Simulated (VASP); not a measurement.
Here is a VASP 6.6.1 calculation.

The input INCAR:

```
PREC = Accurate ; ENCUT = 500
EDIFF = 1E-8 ; ISMEAR = 0
SIGMA = 0.05 ; LREAL = F
LASPH = T ; NELM = 120
ALGO = Normal ; ISIF = 2
LWAVE = F ; LCHARG = F
GGA = CA ; NBANDS = 14
IBRION = 8 ; NSW = 1
GGA_COMPAT = F
```

KPOINTS

```
regular mesh
0
Gamma
  8 8 8
```

File POSCAR:

```
NaCl
1.0
    0.0000000000      2.7184637588      2.7184637588
    2.7184637588      0.0000000000      2.7184637588
    2.7184637588      2.7184637588      0.0000000000
Na Cl
1 1
Direct
    0.0000000000      0.0000000000      0.0000000000
    0.5000000000      0.5000000000      0.5000000000
```

Potentials or basis: VASP PAW LDA potentials, release 64 (Na_pv, Cl).

Command:

```bash
$ cat potpaw_LDA.64/Na_pv/POTCAR potpaw_LDA.64/Cl/POTCAR > POTCAR
$ mpirun -np 1 vasp_std > vasp.out
```

(1) Estimate the highest phonon frequency at Γ, LO-TO splitting left out.

Results:

(1) 196 cm⁻¹.

Run time: the LDA phonon run behind this took 1.8 min (wall time) on one MPI rank of Intel Xeon 8481C. The host was shared with other jobs.
